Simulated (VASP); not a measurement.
# TaC2 (Fd-3m) in VASP: further runs

Runs on TaC2. Level: PBE. Tasks: single point, relaxation of cell and atoms.

Everything below comes from runs of VASP 6.6.1. Logs are shortened: lines on timing, memory, paths and dates and some standing lists are left out, and cuts for length are marked.

## (1) The cell of the first run

Symmetry: Fd-3m, No. 227, cubic system. Conventional cell: a = 7.133 Å, b = 7.133 Å, c = 7.133 Å, α = 90.00°, β = 90.00°, γ = 90.00°. Within 3.9 Å of Ta (site symmetry -43m) lie 12 C at 2.96 Å and 4 Ta at 3.09 Å. C (site symmetry -3m) has 6 C at 2.52 Å and 6 Ta at 2.96 Å within 3.3 Å.

The cell was generated, and may not be a known phase.

## (2) Single point, PBE

Contents of INCAR:

```
SYSTEM = TaC2
PREC = Accurate ; ENCUT = 600
EDIFF = 1E-6 ; ISMEAR = 0
SIGMA = 0.1 ; LREAL = .False.
LASPH = .True. ; NELM = 120
ALGO = Normal ; ISIF = 2
LWAVE = .False. ; LCHARG = .False.
GGA = PE ; NBANDS = 28
GGA_COMPAT = .False.
```

Contents of KPOINTS:

```
Automatic mesh
0
Gamma
  4 4 4
  0 0 0
```

Contents of POSCAR:

```
TaC2
1.0
    0.0000000000      3.5664728900      3.5664728900
    3.5664728900      0.0000000000      3.5664728900
    3.5664728900      3.5664728900      0.0000000000
Ta C
2 4
Direct
    0.5000000000      0.5000000000      0.5000000000
    0.7500000000      0.7500000000      0.7500000000
    0.1250000000      0.1250000000      0.1250000000
    0.6250000000      0.1250000000      0.1250000000
    0.1250000000      0.1250000000      0.6250000000
    0.1250000000      0.6250000000      0.1250000000
```

Potentials or basis: VASP PAW PBE potentials, release 64 (Ta_pv, C).

Run with:

```console
$ cat potpaw_PBE.64/Ta_pv/POTCAR potpaw_PBE.64/C/POTCAR > POTCAR
$ mpirun -np 1 vasp_std > vasp.out
```

OUTCAR:

```text
SYSTEM = TaC2
   PREC = Accurate
   ENCUT = 600
   EDIFF = 1E-6
   ISMEAR = 0
   LREAL = .False.
   LASPH = .True.
   NELM = 120
   ISIF = 2
   GGA = PE

 ion  position               nearest neighbor table
   1  0.500  0.500  0.500-   2 3.09   2 3.09   2 3.09   2 3.09
   2  0.750  0.750  0.750-   1 3.09   1 3.09   1 3.09   1 3.09
   3  0.125  0.125  0.125-
   4  0.625  0.125  0.125-
   5  0.125  0.125  0.625-
   6  0.125  0.625  0.125-

  LATTYP: Found a face centered cubic cell.
 ALAT       =     7.1329457800

  Lattice vectors:

 A1 = (   0.0000000000,   3.5664728900,   3.5664728900)
 A2 = (   3.5664728900,   0.0000000000,   3.5664728900)
 A3 = (   3.5664728900,   3.5664728900,   0.0000000000)

Analysis of symmetry for initial positions (statically):
=====================================================================
 Subroutine PRICEL returns:
 Original cell was already a primitive cell.

 Routine SETGRP: Setting up the symmetry group for a
 face centered cubic supercell.

 Subroutine GETGRP returns: Found 48 space group operations
 (whereof 24 operations were pure point group operations)
 out of a pool of 48 trial point group operations.

The static configuration has the point symmetry T_d .
 The point group associated with its full space group is O_h .

Analysis of symmetry for dynamics (positions and initial velocities):
=====================================================================
 Subroutine PRICEL returns:
 Original cell was already a primitive cell.

 Routine SETGRP: Setting up the symmetry group for a
 face centered cubic supercell.

 Subroutine GETGRP returns: Found 48 space group operations
 (whereof 24 operations were pure point group operations)
 out of a pool of 48 trial point group operations.

The dynamic configuration has the point symmetry T_d .
 The point group associated with its full space group is O_h .

 Subroutine INISYM returns: Found 48 space group operations
 (whereof 24 operations are pure point group operations),
 and found     1 'primitive' translations

----------------------------------------------------------------------------------------

                                     Primitive cell

  volume of cell :      90.7291

  direct lattice vectors                    reciprocal lattice vectors
     0.000000000  3.566472890  3.566472890    -0.140194533  0.140194533  0.140194533
     3.566472890  0.000000000  3.566472890     0.140194533 -0.140194533  0.140194533
     3.566472890  3.566472890  0.000000000     0.140194533  0.140194533 -0.140194533

  length of vectors
     5.043754331  5.043754331  5.043754331     0.242824053  0.242824053  0.242824053

  position of ions in fractional coordinates (direct lattice)
     0.500000000  0.500000000  0.500000000
     0.750000000  0.750000000  0.750000000
     0.125000000  0.125000000  0.125000000
     0.625000000  0.125000000  0.125000000
     0.125000000  0.125000000  0.625000000
     0.125000000  0.625000000  0.125000000

  ion indices of the primitive-cell ions
   primitive index   ion index
                 1           1
                 2           2
                 3           3
                 4           4
                 5           5
                 6           6

----------------------------------------------------------------------------------------

 KPOINTS: Automatic mesh

Automatic generation of k-mesh.
 Grid dimensions read from file:
 generate k-points for:    4    4    4

 Generating k-lattice:

  Cartesian coordinates                     Fractional coordinates (reciprocal lattice)
    -0.035048633  0.035048633  0.035048633     0.250000000  0.000000000  0.000000000
     0.035048633 -0.035048633  0.035048633     0.000000000  0.250000000  0.000000000
     0.035048633  0.035048633 -0.035048633     0.000000000  0.000000000  0.250000000

  Length of vectors
     0.060706013  0.060706013  0.060706013

  Shift w.r.t. Gamma in fractional coordinates (k-lattice)
     0.000000000  0.000000000  0.000000000

 Subroutine IBZKPT returns following result:
 ===========================================

 Found      8 irreducible k-points:

 Following reciprocal coordinates:
            Coordinates               Weight
  0.000000  0.000000  0.000000      1.000000
  0.250000  0.000000  0.000000      8.000000
  0.500000  0.000000  0.000000      4.000000
  0.250000  0.250000  0.000000      6.000000
  0.500000  0.250000  0.000000     24.000000
 -0.250000  0.250000  0.000000     12.000000
  0.500000  0.500000  0.000000      3.000000
 -0.250000  0.500000  0.250000      6.000000
   k-points           NKPTS =      8   k-points in BZ     NKDIM =      8   number of bands    NBANDS=     28
   number of dos      NEDOS =    301   number of ions     NIONS =      6
   total plane-waves  NPLWV =  64000
   dimension x,y,z NGX =    40 NGY =   40 NGZ =   40
   dimension x,y,z NGXF=    80 NGYF=   80 NGZF=   80
   ions per type =               2   4
   NGX,Y,Z   is equivalent  to a cutoff of  13.18, 13.18, 13.18 a.u.
   NGXF,Y,Z  is equivalent  to a cutoff of  26.37, 26.37, 26.37 a.u.
 SYSTEM =  TaC2
   PREC   = accura    normal or accurate (medium, high low for compatibility)
   ISTART =      0    job   : 0-new  1-cont  2-samecut
   ICHARG =      2    charge: 1-file 2-atom 10-const
   ISPIN  =      1    spin polarized calculation?
   LNONCOLLINEAR =      F non collinear calculations
   LSORBIT =      F    spin-orbit coupling
   LASPH  =      T    aspherical Exc in radial PAW
   ENCUT  =  600.0 eV  44.10 Ry    6.64 a.u.  10.07 10.07 10.07*2*pi/ulx,y,z
   NELM   =    120;   NELMIN=  2; NELMDL= -5     # of ELM steps
   EDIFF  = 0.1E-05   stopping-criterion for ELM
   LREAL  =      F    real-space projection
   EDIFFG = 0.1E-04   stopping-criterion for IOM
   NSW    =      0    number of steps for IOM
   IBRION =     -1    ionic relax: 0-MD 1-quasi-New 2-CG
   NFREE  =      0    steps in history (QN), initial steepest desc. (CG)
   ISIF   =      2    stress and relaxation
   ISYM   =      2    0-nonsym 1-usesym 2-fastsym
   POTIM  = 0.5000    time-step for ionic-motion
   TEBEG  =    0.0;   TEEND  =   0.0 temperature during run
   PSTRESS=    0.0 pullay stress
   NELECT =      38.0000    total number of electrons
   NUPDOWN=      -1.0000    fix difference up-down
   EMIN   =  10.00;   EMAX   =-10.00  energy-range for DOS
   EFERMI =   0.00;   METHOD = LEGACY
   ISMEAR =     0;   SIGMA  =   0.10  broadening in eV -4-tet -1-fermi 0-gaus
   EFERMI_NEDOS =   21; number of points for ismear=-14 and -15
   IALGO  =     38    algorithm
   IMIX   =      4    mixing-type and parameters
     AMIX     =   0.40;   BMIX     =  1.00
     AMIX_MAG =   1.60;   BMIX_MAG =  1.00
  volume/ion in A,a.u.               =      15.12       102.05
  Fermi-wavevector in a.u.,A,eV,Ry     =   1.224862  2.314653 20.412637  1.500287
  Thomas-Fermi vector in A             =   2.359921
   LORBIT       =      0    0 simple, 1 ext, 2 COOP (PROOUT), +10 PAW based schemes
   GGA     = PE    functional components
   LHFCALC =     F    Hartree Fock is set to
   AEXX    =    0.0000 exact exchange contribution
   IVDW    =     0    specifies the selected vdW correction
   LEPSILON=     F    determine dielectric tensor
   LRPA    =     F    only Hartree local field effects (RPA)
 non-spin polarized calculation
 Gauss-broadening in eV      SIGMA  =   0.10
  energy-cutoff  :      600.00
  volume of cell :       90.73
 maximum number of plane-waves:      3042
   NGX = 21   NGY = 21   NGZ = 21

 number of electron      37.9999998 magnetization

 Free energy of the ion-electron system (eV)
  ---------------------------------------------------
  ext. energy  EPLUGINS =         0.00000000
  ---------------------------------------------------
  free energy    TOTEN  =       -41.59746564 eV

  energy without entropy =      -41.57001667  energy(sigma->0) =      -41.58374115

 E-fermi :   3.6665     XC(G=0): -11.0360

 val. band max:        3.6181330618   @ k =   0.0000   0.0000   0.0000
 cond. band min:       3.6995860474   @ k =   0.5000   0.2500   0.0000
 fundamental gap:      0.0814529857
 Fermi energy:         3.6665121188

 k-point     1 :       0.0000    0.0000    0.0000
  band No.  band energies     occupation
      1     -31.6868      2.00000
      2     -31.6868      2.00000
      3     -31.6868      2.00000
      4     -31.4995      2.00000
      5     -31.4995      2.00000
      6     -31.4995      2.00000
[... 20 lines left out ...]
     27       7.0645      0.00000
     28       7.0649      0.00000

 k-point     2 :       0.2500    0.0000    0.0000
  band No.  band energies     occupation
      1     -31.6962      2.00000
      2     -31.6962      2.00000
      3     -31.6825      2.00000
      4     -31.5056      2.00000
      5     -31.4901      2.00000
      6     -31.4901      2.00000
[... 20 lines left out ...]
     27       6.4903      0.00000
     28       6.5690      0.00000

 k-point     3 :       0.5000    0.0000    0.0000
  band No.  band energies     occupation
      1     -31.7049      2.00000
      2     -31.7049      2.00000
      3     -31.6782      2.00000
      4     -31.5119      2.00000
      5     -31.4815      2.00000
      6     -31.4815      2.00000
[... 20 lines left out ...]
     27       6.1109      0.00000
     28       6.5579      0.00000

 k-point     4 :       0.2500    0.2500    0.0000
  band No.  band energies     occupation
      1     -31.7064      2.00000
      2     -31.7064      2.00000
      3     -31.6604      2.00000
      4     -31.5282      2.00000
      5     -31.4800      2.00000
      6     -31.4800      2.00000
[... 20 lines left out ...]
     27       7.1149      0.00000
     28       7.1538      0.00000

 k-point     5 :       0.5000    0.2500    0.0000
  band No.  band energies     occupation
      1     -31.7212      2.00000
      2     -31.7143      2.00000
      3     -31.6382      2.00000
      4     -31.5512      2.00000
      5     -31.4721      2.00000
      6     -31.4663      2.00000
[... 20 lines left out ...]
     27       6.4859      0.00000
     28       6.6159      0.00000

 k-point     6 :      -0.2500    0.2500    0.0000
  band No.  band energies     occupation
      1     -31.7192      2.00000
      2     -31.7049      2.00000
      3     -31.6548      2.00000
      4     -31.5340      2.00000
      5     -31.4815      2.00000
      6     -31.4684      2.00000
[... 20 lines left out ...]
     27       6.4009      0.00000
     28       6.4049      0.00000

 k-point     7 :       0.5000    0.5000    0.0000
  band No.  band energies     occupation
      1     -31.7231      2.00000
      2     -31.7231      2.00000
      3     -31.5954      2.00000
      4     -31.5954      2.00000
      5     -31.4635      2.00000
      6     -31.4635      2.00000
[... 20 lines left out ...]
     27       6.6873      0.00000
     28       6.6874      0.00000

 k-point     8 :      -0.2500    0.5000    0.2500
  band No.  band energies     occupation
      1     -31.7235      2.00000
      2     -31.7235      2.00000
      3     -31.5947      2.00000
      4     -31.5947      2.00000
      5     -31.4638      2.00000
      6     -31.4638      2.00000
[... 20 lines left out ...]
     27       5.8831      0.00000
     28       5.8831      0.00000

------------------------ aborting loop because EDIFF is reached ----------------------------------------

  FORCE on cell =-STRESS in cart. coord.  units (eV):
  Direction    XX          YY          ZZ          XY          YZ          ZX
  --------------------------------------------------------------------------------------
  -------------------------------------------------------------------------------------
  Total      -21.3845185    -21.3845185    -21.3845185      0.0000000      0.0000000      0.0000000
  in kB     -377.6272104   -377.6272104   -377.6272104      0.0000000      0.0000000      0.0000000
  external PRESSURE =    -377.6272104 kB  Pullay stress =       0.0000000 kB

 VOLUME and BASIS-vectors are now :
 -----------------------------------------------------------------------------
  energy-cutoff  :      600.00
  volume of cell :       90.73
      direct lattice vectors                 reciprocal lattice vectors
     0.000000000  3.566472890  3.566472890    -0.140194533  0.140194533  0.140194533
     3.566472890  0.000000000  3.566472890     0.140194533 -0.140194533  0.140194533
     3.566472890  3.566472890  0.000000000     0.140194533  0.140194533 -0.140194533

 POSITION                                       TOTAL-FORCE (eV/Angst)
 -----------------------------------------------------------------------------------
      3.56647      3.56647      3.56647        -0.000000      0.000000      0.000000
      5.34971      5.34971      5.34971        -0.000000     -0.000000     -0.000000
      0.89162      0.89162      0.89162         0.000000      0.000000     -0.000000
      0.89162      2.67485      2.67485         0.000000      0.000000     -0.000000
      2.67485      2.67485      0.89162         0.000000      0.000000     -0.000000
      2.67485      0.89162      2.67485         0.000000      0.000000     -0.000000
 -----------------------------------------------------------------------------------
    total drift:                               -0.000000     -0.000000      0.000000

  FREE ENERGIE OF THE ION-ELECTRON SYSTEM (eV)
  ---------------------------------------------------
  free  energy   TOTEN  =       -41.5974656376 eV

  energy  without entropy=      -41.5700166682  energy(sigma->0) =      -41.58374115
```

Run time: 38 s. Hardware: 1 thread of Intel Xeon 8481C, shared host; peak memory 0.24 GiB.

Results:

* Free energy: -41.5975 eV
* Pressure: -37.8 GPa
* Band gap on the k mesh: zero (bands 19 and 20 overlap by 0.33 eV)

Levels at points of the mesh, in eV from the Fermi level:
```
           k point  band 16  band 17  band 18  band 19  band 20  band 21  band 22  band 23
(0.00, 0.00, 0.00)    -3.61    -0.83    -0.05    -0.05    -0.05     2.63     2.63     2.81
(0.50, 0.00, 0.00)    -1.35    -1.31    -1.31    -1.14     0.81     1.45     1.45     1.50
(0.50, 0.50, 0.00)    -1.13    -0.49    -0.49    -0.30    -0.30    -0.28    -0.28     1.68
```

Caveat: the k points lie up to 0.38 Å⁻¹ apart; spin-orbit coupling is left out, which moves the levels of the heavy elements.

## (3) Relaxation of cell and atoms, PBE

This run uses another cell than the first one, of 9.98 Å³/atom.

Contents of INCAR:

```
ALGO     = Normal         # electronic algorithm
EDIFF    = 1E-7           # SCF threshold, eV
EDIFFG   = -0.04          # ionic threshold
ENCUT    = 600            # plane-wave cutoff, eV
GGA      = PE             # functional
GGA_COMPAT= False        
IBRION   = 2              # ionic algorithm
ISIF     = 3              # what is computed and relaxed
ISMEAR   = 0              # smearing method
LASPH    = True           # aspherical terms in the spheres
LCHARG   = False          # write CHGCAR
LREAL    = False          # projectors in reciprocal space
LWAVE    = False          # write WAVECAR
NELM     = 120            # most SCF steps
NELMIN   = 4            
NSW      = 90             # ionic steps
PREC     = Accurate       # precision mode
SIGMA    = 0.1            # smearing width, eV
```

Contents of KPOINTS:

```
k-points
0
Gamma
  6 6 6
```

Contents of POSCAR:

```
TaC2
1.0
    0.0000000000      3.1046848613      3.1046848613
    3.1046848613      0.0000000000      3.1046848613
    3.1046848613      3.1046848613      0.0000000000
Ta C
2 4
Direct
    0.0000000000      0.0000000000      0.0000000000
    0.2500000000      0.2500000000      0.2500000000
    0.6250000000      0.6250000000      0.6250000000
    0.1250000000      0.6250000000      0.6250000000
    0.6250000000      0.6250000000      0.1250000000
    0.6250000000      0.1250000000      0.6250000000
```

Potentials or basis: VASP PAW PBE potentials, release 64 (Ta_pv, C).

Run with:

```console
$ cat potpaw_PBE.64/Ta_pv/POTCAR potpaw_PBE.64/C/POTCAR > POTCAR
$ mpirun -np 1 vasp_std > vasp.out
```

Run time: 80 s. Hardware: 1 thread of Intel Xeon 8481C, shared host; peak memory 0.22 GiB.

Results (log left out):

```
Free energy                           : -46.8764 eV
Relaxed volume                        : 9.93 Å³/atom
Relaxed cell                          : a = 4.383 Å, b = 4.383 Å, c = 4.383 Å, α = 60.00°, β = 60.00°, γ = 60.00°
Space group after relaxing (to 0.1 Å) : Fd-3m (No. 227)
Energy gained by relaxing             : 0.2 meV/atom
Ionic steps                           : 3
Pressure after relaxing               : 0.0 GPa
Band gap on the k mesh                : zero (bands 19 and 20 overlap by 1.81 eV)
```

Step by step:
```
step  energy change (eV)  largest force (eV/Å)  pressure (GPa)  volume (Å³)
   1              0.0000                0.0000           -1.07        59.85
   2             -0.0001                0.0000            1.03        59.28
   3             -0.0010                0.0000            0.00        59.55
```

Final structure:
```xyz
6
Lattice="0.0000 3.0995 3.0995 3.0995 0.0000 3.0995 3.0995 3.0995 0.0000" Properties=species:S:1:pos:R:3 pbc="T T T"
Ta    0.0000    0.0000    0.0000
Ta    1.5498    1.5498    1.5498
C     3.8744    3.8744    3.8744
C     3.8744    2.3246    2.3246
C     2.3246    2.3246    3.8744
C     2.3246    3.8744    2.3246
```

Levels at points of the mesh, in eV from the Fermi level:
```csv
k point,band 16,band 17,band 18,band 19,band 20,band 21,band 22,band 23
"(0.00, 0.00, 0.00)",-6.30,0.41,0.41,0.41,0.60,3.71,3.71,3.71
"(0.50, 0.00, 0.00)",-2.28,-1.46,-1.46,-0.11,0.55,1.75,1.75,2.19
"(0.50, 0.50, 0.00)",-2.02,-1.45,-1.45,-1.40,-1.40,0.33,0.33,3.10
```

Caveat: spin-orbit coupling is left out, which moves the levels of the heavy elements.

The gap in the log of VASP goes by the Fermi energy; the results here count the filled bands.